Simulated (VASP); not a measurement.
Write the native input for VASP 6.6.1 that does the following.

| Quantity | Value |
| --- | --- |
| Task | single point |
| Functional | LDA |
| Potentials or basis | VASP PAW LDA potentials, release 64 (Mg, Rh_pv) |
| Cutoff | 600 eV |
| k mesh | 10 × 10 × 10 |
| Occupations | fermi-dirac, width 0.1 eV |
| Spin | no spin polarisation |
| Dipole correction | no |
| Further INCAR settings | ALGO = Normal; EDIFF = 1e-06; NBANDS = 16 |

The structure of Mg2Rh lies in POSCAR:

```
Mg2Rh
1.0
   -1.5859500000      1.5859500000      5.0542940000
    1.5859500000     -1.5859500000      5.0542940000
    1.5859500000      1.5859500000     -5.0542940000
Mg Rh
2 1
Direct
    0.6428180000      0.6428180000      0.0000000000
    0.3571820000      0.3571820000      0.0000000000
    0.0000000000      0.0000000000      0.0000000000
```

One way to write it, as run:

INCAR

```
PREC = Accurate
ENCUT = 600
EDIFF = 1E-6
ISMEAR = -1
SIGMA = 0.1
LREAL = False
LASPH = True
NELM = 120
ALGO = Normal
ISIF = 2
LWAVE = False
LCHARG = True
GGA = CA
LELF = True
LVHAR = True
NBANDS = 16
GGA_COMPAT = False
```

KPOINTS

```
Automatic mesh
0
Gamma
  10 10 10
```

Potentials or basis: VASP PAW LDA potentials, release 64 (Mg, Rh_pv).

The run is started by

```console
$ cat potpaw_LDA.64/Mg/POTCAR potpaw_LDA.64/Rh_pv/POTCAR > POTCAR
$ mpirun -np 1 vasp_std > vasp.out
```

Results of the run:

```yaml
Pressure: -4.5 GPa
Largest_force: 0.162 eV/Å
Band_gap_on_the_k_mesh: zero (an odd number of electrons rules out a gap without spin polarisation)
```

Caveat: the cell stands under tension.

Wall time 3 min on 1 thread of Intel(R) Xeon(R) Processor (Emerald Rapids), on a shared host, peak memory 0.32 GiB.
